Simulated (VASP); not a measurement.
Wanted: the native input for a VASP 6.6.1 run.

```yaml
Task: single point
Functional: HSE06
Potentials_or_basis: VASP PAW PBE potentials, release 64 (Te, Sn_d)
Cutoff: 520 eV
k_mesh: 6 × 6 × 6
Occupations: fermi-dirac, width 0.05 eV
Spin: no spin polarisation
Dipole_correction: no
Grid_for_exact_exchange_PRECFOCK: Normal
Further_INCAR_settings: ALGO = Normal; EDIFF = 1e-06; NBANDS = 17
Share_of_exact_exchange: 0.25
Screening_parameter: 0.2079 1/Å
```

The system is SnTe.

```xyz
2
Lattice="0.0000 3.6111 3.6111 3.6111 0.0000 3.6111 3.6111 3.6111 0.0000" Properties=species:S:1:pos:R:3 pbc="T T T"
Te    1.8056    1.8056    1.8056
Sn    0.0000    0.0000    0.0000
```

The input as run:

POSCAR

```
SnTe
1.0
    0.0000000000      3.6111460000      3.6111460000
    3.6111460000      0.0000000000      3.6111460000
    3.6111460000      3.6111460000      0.0000000000
Te Sn
1 1
Direct
    0.2500000000      0.2500000000      0.2500000000
    0.0000000000      0.0000000000      0.0000000000
```

INCAR.step1

```
SYSTEM = SnTe
ALGO     = Normal         ! electronic algorithm
EDIFF    = 1E-5           ! SCF threshold, eV
ENCUT    = 520            ! plane-wave cutoff, eV
GGA      = PE             ! functional
ISIF     = 2              ! what is computed and relaxed
ISMEAR   = -1             ! smearing method
KPAR     = 2            
LASPH    = .TRUE.         ! aspherical terms in the spheres
LCHARG   = .FALSE.        ! write CHGCAR
LREAL    = .FALSE.        ! projectors in reciprocal space
LWAVE    = .TRUE.         ! write WAVECAR
NBANDS   = 17             ! bands
NELM     = 80             ! most SCF steps
PREC     = Accurate       ! precision mode
SIGMA    = 0.05           ! smearing width, eV
```

INCAR.step2

```
SYSTEM = SnTe
ALGO     = Normal         ! electronic algorithm
EDIFF    = 1E-6           ! SCF threshold, eV
ENCUT    = 520            ! plane-wave cutoff, eV
GGA      = PE             ! functional
HFSCREEN = 0.2079         ! screening, 1/A
ISIF     = 2              ! what is computed and relaxed
ISMEAR   = -1             ! smearing method
ISTART   = 1            
KPAR     = 2            
LASPH    = .TRUE.         ! aspherical terms in the spheres
LCHARG   = .FALSE.        ! write CHGCAR
LHFCALC  = .TRUE.         ! exact exchange
LREAL    = .FALSE.        ! projectors in reciprocal space
LWAVE    = .FALSE.        ! write WAVECAR
NBANDS   = 17             ! bands
NELM     = 80             ! most SCF steps
PREC     = Accurate       ! precision mode
PRECFOCK = Normal       
SIGMA    = 0.05           ! smearing width, eV
```

KPOINTS

```
k-points
0
G
  6 6 6
  0 0 0
```

Potentials or basis: VASP PAW PBE potentials, release 64 (Te, Sn_d).

Run with:

```sh
$ cat potpaw_PBE.64/Te/POTCAR potpaw_PBE.64/Sn_d/POTCAR > POTCAR
$ cp INCAR.step1 INCAR
$ mpirun -np 2 vasp_std > vasp.out
$ cp INCAR.step2 INCAR
$ mpirun -np 2 vasp_std > vasp.out
```

It gave:

```json
{
 "Pressure": "-0.6 GPa",
 "Band gap on the k mesh": "0.58 eV (least direct gap 1.15 eV)"
}
```

Caveat: the PAW data sets were made with another functional, which shifts forces and pressure a little; spin-orbit coupling is left out, which moves the levels of the heavy elements.

It took 56 min on 2 MPI ranks on Intel(R) Xeon(R) Platinum 8259CL CPU @ 2.50GHz (Skylake/Cascade Lake), on a shared host, peak memory 0.37 GiB a rank.
